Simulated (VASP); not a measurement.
# GeSe (Pnma) in VASP: electric field gradients with PBE

Aim: the electric field gradients of GeSe with PBE.

Everything below comes from runs of VASP 6.6.1. Logs are shortened: lines on timing, memory, paths and dates and some standing lists are left out, and cuts for length are marked.

## 1. The cell of the first run

Symmetry: Pnma, No. 62, orthorhombic system. Conventional cell: a = 10.820 Å, b = 3.850 Å, c = 4.400 Å, α = 90.00°, β = 90.00°, γ = 90.00°. Ge (site symmetry m) has 6 Se at 2.57 to 3.36 Å and 2 Ge at 3.39 Å within 3.4 Å. Within 3.4 Å of Se (site symmetry m) lie 6 Ge at 2.57 to 3.36 Å.

## 2. Electric field gradients, PBE

Contents of INCAR:

```
SYSTEM = GeSe
  PREC = Accurate
  ENCUT = 410
  EDIFF = 1E-8
  ISMEAR = -1
  SIGMA = 0.02
  LREAL = .FALSE.
  LASPH = .TRUE.
  NELM = 120
  ALGO = Normal
  ISIF = 2
  LWAVE = .FALSE.
  LCHARG = .FALSE.
  GGA = PE
  LEFG = .TRUE.
  NBANDS = 50
  GGA_COMPAT = .FALSE.
```

Contents of KPOINTS:

```
regular mesh
0
G
  4 11 10
  0 0 0
```

Contents of POSCAR:

```
GeSe
1.0
   10.8200000000      0.0000000000      0.0000000000
    0.0000000000      3.8500000000      0.0000000000
    0.0000000000      0.0000000000      4.4000000000
Ge Se
4 4
Direct
    0.1210000000      0.2500000000      0.1110000000
    0.8790000000      0.7500000000      0.8890000000
    0.3790000000      0.7500000000      0.6110000000
    0.6210000000      0.2500000000      0.3890000000
    0.8540000000      0.2500000000      0.5000000000
    0.1460000000      0.7500000000      0.5000000000
    0.6460000000      0.7500000000      0.0000000000
    0.3540000000      0.2500000000      0.0000000000
```

Potentials or basis: VASP PAW PBE potentials, release 64 (Ge_d, Se).

Command:

```sh
cat potpaw_PBE.64/Ge_d/POTCAR potpaw_PBE.64/Se/POTCAR > POTCAR
mpirun -np 1 vasp_std > vasp.out
```

OUTCAR:

```text
SYSTEM = GeSe
   PREC = Accurate
   ENCUT = 410
   EDIFF = 1E-8
   ISMEAR = -1
   LREAL = .FALSE.
   LASPH = .TRUE.
   NELM = 120
   ISIF = 2
   GGA = PE

 ion  position               nearest neighbor table
   1  0.121  0.250  0.111-   8 2.57   6 2.59   6 2.59
   2  0.879  0.750  0.889-   7 2.57   5 2.59   5 2.59
   3  0.379  0.750  0.611-   6 2.57   8 2.59   8 2.59
   4  0.621  0.250  0.389-   5 2.57   7 2.59   7 2.59
   5  0.854  0.250  0.500-   4 2.57   2 2.59   2 2.59
   6  0.146  0.750  0.500-   3 2.57   1 2.59   1 2.59
   7  0.646  0.750  0.000-   2 2.57   4 2.59   4 2.59
   8  0.354  0.250  0.000-   1 2.57   3 2.59   3 2.59

  LATTYP: Found a simple orthorhombic cell.
 ALAT       =     3.8500000000
 B/A-ratio  =     1.1428571429
 C/A-ratio  =     2.8103896104

  Lattice vectors:

 A1 = (   0.0000000000,   3.8500000000,   0.0000000000)
 A2 = (   0.0000000000,   0.0000000000,   4.4000000000)
 A3 = (  10.8200000000,   0.0000000000,   0.0000000000)

Analysis of symmetry for initial positions (statically):
=====================================================================
 Subroutine PRICEL returns:
 Original cell was already a primitive cell.

 Routine SETGRP: Setting up the symmetry group for a
 simple orthorhombic supercell.

 Subroutine GETGRP returns: Found  8 space group operations
 (whereof  2 operations were pure point group operations)
 out of a pool of  8 trial point group operations.

The static configuration has the point symmetry S_2 .
 The point group associated with its full space group is D_2h.

Analysis of symmetry for dynamics (positions and initial velocities):
=====================================================================
 Subroutine PRICEL returns:
 Original cell was already a primitive cell.

 Routine SETGRP: Setting up the symmetry group for a
 simple orthorhombic supercell.

 Subroutine GETGRP returns: Found  8 space group operations
 (whereof  2 operations were pure point group operations)
 out of a pool of  8 trial point group operations.

The dynamic configuration has the point symmetry S_2 .
 The point group associated with its full space group is D_2h.

 Subroutine INISYM returns: Found  8 space group operations
 (whereof  2 operations are pure point group operations),
 and found     1 'primitive' translations

----------------------------------------------------------------------------------------

                                     Primitive cell

  volume of cell :     183.2908

  direct lattice vectors                    reciprocal lattice vectors
    10.820000000  0.000000000  0.000000000     0.092421442  0.000000000  0.000000000
     0.000000000  3.850000000  0.000000000     0.000000000  0.259740260  0.000000000
     0.000000000  0.000000000  4.400000000     0.000000000  0.000000000  0.227272727

  length of vectors
    10.820000000  3.850000000  4.400000000     0.092421442  0.259740260  0.227272727

  position of ions in fractional coordinates (direct lattice)
     0.121000000  0.250000000  0.111000000
     0.879000000  0.750000000  0.889000000
     0.379000000  0.750000000  0.611000000
     0.621000000  0.250000000  0.389000000
     0.854000000  0.250000000  0.500000000
     0.146000000  0.750000000  0.500000000
     0.646000000  0.750000000  0.000000000
     0.354000000  0.250000000  0.000000000

  ion indices of the primitive-cell ions
   primitive index   ion index
                 1           1
                 2           2
                 3           3
                 4           4
                 5           5
                 6           6
[... 66 lines left out ...]
   ISTART =      0    job   : 0-new  1-cont  2-samecut
   ICHARG =      2    charge: 1-file 2-atom 10-const
   ISPIN  =      1    spin polarized calculation?
   LNONCOLLINEAR =      F non collinear calculations
   LSORBIT =      F    spin-orbit coupling
   LASPH  =      T    aspherical Exc in radial PAW
   ENCUT  =  410.0 eV  30.13 Ry    5.49 a.u.  17.86  6.36  7.26*2*pi/ulx,y,z
   NELM   =    120;   NELMIN=  2; NELMDL= -5     # of ELM steps
   EDIFF  = 0.1E-07   stopping-criterion for ELM
   LREAL  =      F    real-space projection
   EDIFFG = 0.1E-06   stopping-criterion for IOM
   NSW    =      0    number of steps for IOM
   IBRION =     -1    ionic relax: 0-MD 1-quasi-New 2-CG
   NFREE  =      0    steps in history (QN), initial steepest desc. (CG)
   ISIF   =      2    stress and relaxation
   ISYM   =      2    0-nonsym 1-usesym 2-fastsym
   POTIM  = 0.5000    time-step for ionic-motion
   TEBEG  =    0.0;   TEEND  =   0.0 temperature during run
   PSTRESS=    0.0 pullay stress
   NELECT =      80.0000    total number of electrons
   NUPDOWN=      -1.0000    fix difference up-down
   EMIN   =  10.00;   EMAX   =-10.00  energy-range for DOS
   EFERMI =   0.00;   METHOD = LEGACY
   ISMEAR =    -1;   SIGMA  =   0.02  broadening in eV -4-tet -1-fermi 0-gaus
   EFERMI_NEDOS =   21; number of points for ismear=-14 and -15
   IALGO  =     38    algorithm
   IMIX   =      4    mixing-type and parameters
     AMIX     =   0.40;   BMIX     =  1.00
     AMIX_MAG =   1.60;   BMIX_MAG =  1.00
  volume/ion in A,a.u.               =      22.91       154.61
  Fermi-wavevector in a.u.,A,eV,Ry     =   1.241818  2.346696 20.981706  1.542112
  Thomas-Fermi vector in A             =   2.376199
   LORBIT       =      0    0 simple, 1 ext, 2 COOP (PROOUT), +10 PAW based schemes
   GGA     = PE    functional components
   LHFCALC =     F    Hartree Fock is set to
   AEXX    =    0.0000 exact exchange contribution
   IVDW    =     0    specifies the selected vdW correction
   LEPSILON=     F    determine dielectric tensor
   LRPA    =     F    only Hartree local field effects (RPA)
 non-spin polarized calculation
  energy-cutoff  :      410.00
  volume of cell :      183.29
 maximum number of plane-waves:      3492
 NGX is ok and might be reduce to    72

 number of electron      79.9999982 magnetization

 Free energy of the ion-electron system (eV)
  ---------------------------------------------------
  ext. energy  EPLUGINS =         0.00000000
  ---------------------------------------------------
  free energy    TOTEN  =       -33.80445067 eV

  energy without entropy =      -33.80445067  energy(sigma->0) =      -33.80445067

 E-fermi :   4.7253     XC(G=0):  -9.9515

 val. band max:        4.3568751073   @ k =   0.0000   0.0000   0.3000
 cond. band min:       5.0810236570   @ k =   0.0000   0.0000   0.0000
 fundamental gap:      0.7241485497
 Fermi energy:         4.7253303899

 k-point     1 :       0.0000    0.0000    0.0000
  band No.  band energies     occupation
      1     -20.1848      2.00000
      2     -20.1825      2.00000
      3     -20.1812      2.00000
      4     -20.1801      2.00000
      5     -20.1798      2.00000
      6     -20.1796      2.00000
[... 1261 lines left out ...]
     49       9.2298      0.00000
     50       9.2538      0.00000

 [... further k-points ...]
[... 5 lines left out ...]
  --------------------------------------------------------------------------------------
  -------------------------------------------------------------------------------------
  Total        2.5642438      2.2046771      1.9442209      0.0000000      0.0000000      0.0000000
  in kB       22.4145093     19.2714731     16.9947794      0.0000000      0.0000000      0.0000000
  external PRESSURE =      19.5602539 kB  Pullay stress =       0.0000000 kB

 VOLUME and BASIS-vectors are now :
 -----------------------------------------------------------------------------
  energy-cutoff  :      410.00
  volume of cell :      183.29
      direct lattice vectors                 reciprocal lattice vectors
    10.820000000  0.000000000  0.000000000     0.092421442  0.000000000  0.000000000
     0.000000000  3.850000000  0.000000000     0.000000000  0.259740260  0.000000000
     0.000000000  0.000000000  4.400000000     0.000000000  0.000000000  0.227272727

 POSITION                                       TOTAL-FORCE (eV/Angst)
 -----------------------------------------------------------------------------------
      1.30922      0.96250      0.48840        -0.089456      0.000000     -0.034553
      9.51078      2.88750      3.91160         0.089456     -0.000000      0.034553
      4.10078      2.88750      2.68840         0.089456      0.000000     -0.034553
      6.71922      0.96250      1.71160        -0.089456      0.000000      0.034553
      9.24028      0.96250      2.20000         0.077596      0.000000     -0.035707
      1.57972      2.88750      2.20000        -0.077596      0.000000      0.035707
      6.98972      2.88750      0.00000        -0.077596      0.000000     -0.035707
      3.83028      0.96250      0.00000         0.077596      0.000000      0.035707
 -----------------------------------------------------------------------------------
    total drift:                               -0.000000      0.000000      0.000000

  FREE ENERGIE OF THE ION-ELECTRON SYSTEM (eV)
  ---------------------------------------------------
  free  energy   TOTEN  =       -33.8044506652 eV

  energy  without entropy=      -33.8044506651  energy(sigma->0) =      -33.80445067

 Electric field gradients (V/A^2)
---------------------------------------------------------------------
 ion       V_xx      V_yy      V_zz      V_xy      V_xz      V_yz
---------------------------------------------------------------------
   1     -30.208    22.895     7.313    -0.000   -43.548    -0.000
   2     -30.208    22.895     7.313    -0.000   -43.548     0.000
   3     -30.208    22.895     7.313    -0.000    43.548     0.000
   4     -30.208    22.895     7.313    -0.000    43.548     0.000
   5     -36.682    41.893    -5.211     0.000    64.621    -0.000
   6     -36.682    41.893    -5.211    -0.000    64.621     0.000
   7     -36.682    41.893    -5.211    -0.000   -64.621    -0.000
   8     -36.682    41.893    -5.211     0.000   -64.621    -0.000
---------------------------------------------------------------------

 Electric field gradients after diagonalization (V/A^2)
 (convention: |V_zz| > |V_xx| > |V_yy|)
----------------------------------------------------------------------
 ion       V_xx      V_yy      V_zz     asymmetry (V_yy - V_xx)/ V_zz
----------------------------------------------------------------------
   1      35.969    22.895   -58.865       0.222
   2      35.969    22.895   -58.865       0.222
   3      35.969    22.895   -58.865       0.222
   4      35.969    22.895   -58.865       0.222
   5      45.562    41.893   -87.455       0.042
   6      45.562    41.893   -87.455       0.042
   7      45.562    41.893   -87.455       0.042
   8      45.562    41.893   -87.455       0.042
----------------------------------------------------------------------

           NMR quadrupolar parameters

 Cq : quadrupolar parameter    Cq=e*Q*V_zz/h
 eta: asymmetry parameters     (V_yy - V_xx)/ V_zz
 Q  : nuclear electric quadrupole moment in mb (millibarn)
----------------------------------------------------------------------
 ion       Cq(MHz)       eta       Q (mb)
----------------------------------------------------------------------
   1      -0.142       0.222       1.000
   2      -0.142       0.222       1.000
   3      -0.142       0.222       1.000
   4      -0.142       0.222       1.000
   5      -0.211       0.042       1.000
   6      -0.211       0.042       1.000
   7      -0.211       0.042       1.000
   8      -0.211       0.042       1.000
----------------------------------------------------------------------
```

It took 11 min on 1 thread of Oxide Virtual Turin-like, shared host; peak memory 0.56 GiB.

What came out:

```
Free energy                             : -33.8045 eV
Pressure                                : 2.0 GPa
Largest force                           : 0.096 eV/Å
Band gap on the k mesh                  : 0.72 eV (least direct gap 0.86 eV)
Largest electric field gradient by atom : Ge -58.9; Se -87.5 V/Å²
```

Forces in eV/Å, atoms in the order of the input:
```
Ge  -0.089  0.000 -0.035
Ge   0.089  0.000  0.035
Ge   0.089  0.000 -0.035
Ge  -0.089  0.000  0.035
Se   0.078  0.000 -0.036
Se  -0.078  0.000  0.036
Se  -0.078  0.000 -0.036
Se   0.078  0.000  0.036
```

Stress tensor (GPa, compression positive):
```
2.24 0.00 0.00
0.00 1.93 0.00
0.00 0.00 1.70
```

Electric field gradients, principal values (V/Å²):
```csv
atom,least,middle,greatest (by size)
1 Ge,22.895,35.969,-58.865
2 Ge,22.895,35.969,-58.865
3 Ge,22.895,35.969,-58.865
4 Ge,22.895,35.969,-58.865
5 Se,41.893,45.562,-87.455
6 Se,41.893,45.562,-87.455
7 Se,41.893,45.562,-87.455
8 Se,41.893,45.562,-87.455
```

Caveat: without QUAD_EFG the Cq values of the log hold for a quadrupole moment of 1 mb, not for the nuclei. A k mesh can miss the band edges.
